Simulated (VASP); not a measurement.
# BN (F-43m) in VASP: further runs

Runs on BN. Level: PBEsol. Tasks: electric field gradients.

Program: VASP 6.6.1. These are calculated values, not measurements. Logs are shortened: lines on timing, memory, paths and dates and some standing lists are left out, and cuts for length are marked.

## Step 1: The cell of the first run

Symmetry: F-43m, No. 216, cubic system. The conventional cell has a = 3.566 Å, b = 3.566 Å, c = 3.566 Å, α = 90.00°, β = 90.00°, γ = 90.00°. B (site symmetry -43m) has 4 N at 1.54 Å within 2.1 Å. N (site symmetry -43m) has 4 B at 1.54 Å within 2.1 Å.

## Step 2: Electric field gradients, PBEsol (5.67 Å³/atom)

Input file INCAR:

```
PREC = Accurate
ENCUT = 520
EDIFF = 1E-8
ISMEAR = -1
SIGMA = 0.02
LREAL = False
LASPH = True
NELM = 120
ALGO = Normal
ISIF = 2
LWAVE = False
LCHARG = False
GGA = PS
LEFG = True
NBANDS = 11
GGA_COMPAT = False
```

Input file KPOINTS:

```
Automatic mesh
0
Gamma
  11 11 11
```

Input file POSCAR:

```
BN
1.0
    0.0000000000      1.7830713297      1.7830713297
    1.7830713297      0.0000000000      1.7830713297
    1.7830713297      1.7830713297      0.0000000000
B N
1 1
Direct
    0.0000000000      0.0000000000      0.0000000000
    0.7500000000      0.7500000000      0.7500000000
```

Potentials or basis: VASP PAW PBE potentials, release 64 (B, N).

Run with:

```sh
$ cat potpaw_PBE.64/B/POTCAR potpaw_PBE.64/N/POTCAR > POTCAR
$ mpirun -np 1 vasp_std > vasp.out
```

OUTCAR:

```text
PREC = Accurate
   ENCUT = 520
   EDIFF = 1E-8
   ISMEAR = -1
   LREAL = False
   LASPH = True
   NELM = 120
   ISIF = 2
   GGA = PS

 ion  position               nearest neighbor table
   1  0.000  0.000  0.000-   2 1.54   2 1.54   2 1.54   2 1.54
   2  0.750  0.750  0.750-   1 1.54   1 1.54   1 1.54   1 1.54

  LATTYP: Found a face centered cubic cell.
 ALAT       =     3.5661426594

  Lattice vectors:

 A1 = (   0.0000000000,   1.7830713297,   1.7830713297)
 A2 = (   1.7830713297,   0.0000000000,   1.7830713297)
 A3 = (   1.7830713297,   1.7830713297,   0.0000000000)

Analysis of symmetry for initial positions (statically):
=====================================================================
 Subroutine PRICEL returns:
 Original cell was already a primitive cell.

 Routine SETGRP: Setting up the symmetry group for a
 face centered cubic supercell.

 Subroutine GETGRP returns: Found 24 space group operations
 (whereof 24 operations were pure point group operations)
 out of a pool of 48 trial point group operations.

The static configuration has the point symmetry T_d .

Analysis of symmetry for dynamics (positions and initial velocities):
=====================================================================
 Subroutine PRICEL returns:
 Original cell was already a primitive cell.

 Routine SETGRP: Setting up the symmetry group for a
 face centered cubic supercell.

 Subroutine GETGRP returns: Found 24 space group operations
 (whereof 24 operations were pure point group operations)
 out of a pool of 48 trial point group operations.

The dynamic configuration has the point symmetry T_d .

 Subroutine INISYM returns: Found 24 space group operations
 (whereof 24 operations are pure point group operations),
 and found     1 'primitive' translations

----------------------------------------------------------------------------------------

                                     Primitive cell

  volume of cell :      11.3380

  direct lattice vectors                    reciprocal lattice vectors
     0.000000000  1.783071330  1.783071330    -0.280415030  0.280415030  0.280415030
     1.783071330  0.000000000  1.783071330     0.280415030 -0.280415030  0.280415030
     1.783071330  1.783071330  0.000000000     0.280415030  0.280415030 -0.280415030

  length of vectors
     2.521643657  2.521643657  2.521643657     0.485693079  0.485693079  0.485693079

  position of ions in fractional coordinates (direct lattice)
     0.000000000  0.000000000  0.000000000
     0.750000000  0.750000000  0.750000000

  ion indices of the primitive-cell ions
   primitive index   ion index
                 1           1
                 2           2

----------------------------------------------------------------------------------------

 KPOINTS: Automatic mesh

Automatic generation of k-mesh.
 Grid dimensions read from file:
 generate k-points for:   11   11   11

 Generating k-lattice:

  Cartesian coordinates                     Fractional coordinates (reciprocal lattice)
    -0.025492275  0.025492275  0.025492275     0.090909091  0.000000000  0.000000000
     0.025492275 -0.025492275  0.025492275     0.000000000  0.090909091  0.000000000
     0.025492275  0.025492275 -0.025492275     0.000000000  0.000000000  0.090909091

  Length of vectors
     0.044153916  0.044153916  0.044153916

  Shift w.r.t. Gamma in fractional coordinates (k-lattice)
     0.000000000  0.000000000  0.000000000

 Subroutine IBZKPT returns following result:
 ===========================================

 Found     56 irreducible k-points:

 Following reciprocal coordinates:
            Coordinates               Weight
  0.000000  0.000000  0.000000      1.000000
  0.090909  0.000000  0.000000      8.000000
  0.181818  0.000000  0.000000      8.000000
  0.272727  0.000000  0.000000      8.000000
  0.363636  0.000000  0.000000      8.000000
  0.454545  0.000000  0.000000      8.000000
[... 16 lines left out ...]
 -0.272727  0.181818  0.000000     24.000000
 -0.181818  0.181818  0.000000     12.000000
 [... further k-points ...]
   k-points           NKPTS =     56   k-points in BZ     NKDIM =     56   number of bands    NBANDS=     11
   number of dos      NEDOS =    301   number of ions     NIONS =      2
   total plane-waves  NPLWV =   8000
   dimension x,y,z NGX =    20 NGY =   20 NGZ =   20
   dimension x,y,z NGXF=    40 NGYF=   40 NGZF=   40
   ions per type =               1   1
   NGX,Y,Z   is equivalent  to a cutoff of  13.19, 13.19, 13.19 a.u.
   NGXF,Y,Z  is equivalent  to a cutoff of  26.37, 26.37, 26.37 a.u.
 SYSTEM =  unknown system
   PREC   = accura    normal or accurate (medium, high low for compatibility)
   ISTART =      0    job   : 0-new  1-cont  2-samecut
   ICHARG =      2    charge: 1-file 2-atom 10-const
   ISPIN  =      1    spin polarized calculation?
   LNONCOLLINEAR =      F non collinear calculations
   LSORBIT =      F    spin-orbit coupling
   LASPH  =      T    aspherical Exc in radial PAW
   ENCUT  =  520.0 eV  38.22 Ry    6.18 a.u.   4.69  4.69  4.69*2*pi/ulx,y,z
   NELM   =    120;   NELMIN=  2; NELMDL= -5     # of ELM steps
   EDIFF  = 0.1E-07   stopping-criterion for ELM
   LREAL  =      F    real-space projection
   EDIFFG = 0.1E-06   stopping-criterion for IOM
   NSW    =      0    number of steps for IOM
   IBRION =     -1    ionic relax: 0-MD 1-quasi-New 2-CG
   NFREE  =      0    steps in history (QN), initial steepest desc. (CG)
   ISIF   =      2    stress and relaxation
   ISYM   =      2    0-nonsym 1-usesym 2-fastsym
   POTIM  = 0.5000    time-step for ionic-motion
   TEBEG  =    0.0;   TEEND  =   0.0 temperature during run
   PSTRESS=    0.0 pullay stress
   NELECT =       8.0000    total number of electrons
   NUPDOWN=      -1.0000    fix difference up-down
   EMIN   =  10.00;   EMAX   =-10.00  energy-range for DOS
   EFERMI =   0.00;   METHOD = LEGACY
   ISMEAR =    -1;   SIGMA  =   0.02  broadening in eV -4-tet -1-fermi 0-gaus
   EFERMI_NEDOS =   21; number of points for ismear=-14 and -15
   IALGO  =     38    algorithm
   IMIX   =      4    mixing-type and parameters
     AMIX     =   0.40;   BMIX     =  1.00
     AMIX_MAG =   1.60;   BMIX_MAG =  1.00
  volume/ion in A,a.u.               =       5.67        38.26
  Fermi-wavevector in a.u.,A,eV,Ry     =   1.457447  2.754176 28.900840  2.124152
  Thomas-Fermi vector in A             =   2.574247
   LORBIT       =      0    0 simple, 1 ext, 2 COOP (PROOUT), +10 PAW based schemes
   GGA     = PS    functional components
   LHFCALC =     F    Hartree Fock is set to
   AEXX    =    0.0000 exact exchange contribution
   IVDW    =     0    specifies the selected vdW correction
   LEPSILON=     F    determine dielectric tensor
   LRPA    =     F    only Hartree local field effects (RPA)
 non-spin polarized calculation
  energy-cutoff  :      520.00
  volume of cell :       11.34
 maximum number of plane-waves:       316
   NGX =  9   NGY =  9   NGZ =  9

 number of electron       7.9999998 magnetization

 Free energy of the ion-electron system (eV)
  ---------------------------------------------------
  ext. energy  EPLUGINS =         0.00000000
  ---------------------------------------------------
  free energy    TOTEN  =       -18.32881376 eV

  energy without entropy =      -18.32881376  energy(sigma->0) =      -18.32881376

 E-fermi :   8.2808     XC(G=0): -13.2166

 val. band max:        7.8742366682   @ k =   0.0000   0.0000   0.0000
 cond. band min:      12.3032911606   @ k =   0.4545   0.4545   0.0000
 fundamental gap:      4.4290544923
 Fermi energy:         8.2808040840

 k-point     1 :       0.0000    0.0000    0.0000
  band No.  band energies     occupation
      1     -12.8518      2.00000
      2       7.8742      2.00000
      3       7.8742      2.00000
      4       7.8742      2.00000
      5      16.8278      0.00000
      6      16.8278      0.00000
      7      16.8278      0.00000
      8      18.8086      0.00000
      9      33.1568      0.00000
     10      36.0695      0.00000
     11      36.0695      0.00000

 k-point     2 :       0.0909    0.0000    0.0000
  band No.  band energies     occupation
      1     -12.6431      2.00000
      2       6.7664      2.00000
      3       7.6496      2.00000
      4       7.6496      2.00000
      5      17.1239      0.00000
      6      17.1667      0.00000
      7      17.1667      0.00000
      8      19.4477      0.00000
      9      32.7615      0.00000
     10      33.5018      0.00000
     11      33.5018      0.00000

 k-point     3 :       0.1818    0.0000    0.0000
  band No.  band energies     occupation
      1     -12.0252      2.00000
      2       4.3009      2.00000
      3       7.1246      2.00000
      4       7.1246      2.00000
      5      17.5676      0.00000
      6      17.9093      0.00000
      7      17.9093      0.00000
      8      20.8820      0.00000
      9      31.9151      0.00000
     10      31.9151      0.00000
     11      31.9712      0.00000

 k-point     4 :       0.2727    0.0000    0.0000
  band No.  band energies     occupation
      1     -11.0315      2.00000
      2       1.4976      2.00000
      3       6.5555      2.00000
      4       6.5555      2.00000
      5      17.9771      0.00000
      6      18.5177      0.00000
      7      18.5177      0.00000
      8      22.1753      0.00000
      9      31.4504      0.00000
     10      31.8070      0.00000
     11      31.8070      0.00000
[... 239 lines left out ...]
 k-point    22 :      -0.3636    0.1818    0.0000
  band No.  band energies     occupation
      1      -8.3426      2.00000
      2      -1.8456      2.00000
      3       3.1148      2.00000
      4       5.3718      2.00000
      5      17.4296      0.00000
      6      20.3217      0.00000
      7      20.6770      0.00000
      8      23.8338      0.00000
      9      29.3569      0.00000
     10      32.0123      0.00000
     11      35.3426      0.00000

 k-point    23 :      -0.2727    0.1818    0.0000
  band No.  band energies     occupation
      1      -9.5510      2.00000
      2       0.1102      2.00000
      3       3.1777      2.00000
      4       6.0734      2.00000
      5      18.2311      0.00000
      6      19.5934      0.00000
      7      20.1381      0.00000
      8      22.7388      0.00000
      9      29.9459      0.00000
     10      30.3303      0.00000
     11      35.3523      0.00000

 k-point    24 :      -0.1818    0.1818    0.0000
  band No.  band energies     occupation
      1     -10.7034      2.00000
      2       2.1455      2.00000
      3       3.9375      2.00000
      4       6.7839      2.00000
      5      18.6737      0.00000
      6      18.8130      0.00000
      7      19.2025      0.00000
      8      21.8365      0.00000
      9      29.2634      0.00000
     10      30.4657      0.00000
     11      35.4136      0.00000

 [... further k-points ...]

------------------------ aborting loop because EDIFF is reached ----------------------------------------

  FORCE on cell =-STRESS in cart. coord.  units (eV):
  Direction    XX          YY          ZZ          XY          YZ          ZX
  --------------------------------------------------------------------------------------
  -------------------------------------------------------------------------------------
  Total        1.0122416      1.0122416      1.0122416     -0.0000000      0.0000000     -0.0000000
  in kB      143.0403690    143.0403690    143.0403690     -0.0000000      0.0000000     -0.0000000
  external PRESSURE =     143.0403690 kB  Pullay stress =       0.0000000 kB

 VOLUME and BASIS-vectors are now :
 -----------------------------------------------------------------------------
  energy-cutoff  :      520.00
  volume of cell :       11.34
      direct lattice vectors                 reciprocal lattice vectors
     0.000000000  1.783071330  1.783071330    -0.280415030  0.280415030  0.280415030
     1.783071330  0.000000000  1.783071330     0.280415030 -0.280415030  0.280415030
     1.783071330  1.783071330  0.000000000     0.280415030  0.280415030 -0.280415030

 POSITION                                       TOTAL-FORCE (eV/Angst)
 -----------------------------------------------------------------------------------
      0.00000      0.00000      0.00000         0.000000      0.000000      0.000000
      2.67461      2.67461      2.67461        -0.000000     -0.000000     -0.000000
 -----------------------------------------------------------------------------------
    total drift:                               -0.000000     -0.000000     -0.000000

  FREE ENERGIE OF THE ION-ELECTRON SYSTEM (eV)
  ---------------------------------------------------
  free  energy   TOTEN  =       -18.3288137649 eV

  energy  without entropy=      -18.3288137649  energy(sigma->0) =      -18.32881376

 Electric field gradients (V/A^2)
---------------------------------------------------------------------
 ion       V_xx      V_yy      V_zz      V_xy      V_xz      V_yz
---------------------------------------------------------------------
   1       0.000    -0.000     0.000    -0.000    -0.000    -0.000
   2      -0.000     0.000     0.000    -0.001    -0.001    -0.001
---------------------------------------------------------------------

 Electric field gradients after diagonalization (V/A^2)
 (convention: |V_zz| > |V_xx| > |V_yy|)
----------------------------------------------------------------------
 ion       V_xx      V_yy      V_zz     asymmetry (V_yy - V_xx)/ V_zz
----------------------------------------------------------------------
   1       0.000     0.000    -0.000       0.000
   2       0.001     0.001    -0.001       0.000
----------------------------------------------------------------------

           NMR quadrupolar parameters

 Cq : quadrupolar parameter    Cq=e*Q*V_zz/h
 eta: asymmetry parameters     (V_yy - V_xx)/ V_zz
 Q  : nuclear electric quadrupole moment in mb (millibarn)
----------------------------------------------------------------------
 ion       Cq(MHz)       eta       Q (mb)
----------------------------------------------------------------------
   1      -0.000       0.000       1.000
   2      -0.000       0.000       1.000
----------------------------------------------------------------------
```

Run time: 15 s. Hardware: 1 thread of Intel Xeon 8259CL, shared host; peak memory 0.12 GiB.

Results:

| Quantity | Value |
| --- | --- |
| Free energy | -18.3288 eV |
| Pressure | 14.3 GPa |
| Band gap on the k mesh | 4.43 eV (least direct gap 8.95 eV) |
| Largest electric field gradient by atom | under 0.05 V/Å² on every atom |

Caveat: the cell stands under pressure; the PAW data sets were made with another functional, which shifts forces and pressure a little; an odd mesh through Γ misses points on the zone boundary, where band edges can lie.

(Part 1 of 2 ends here.)
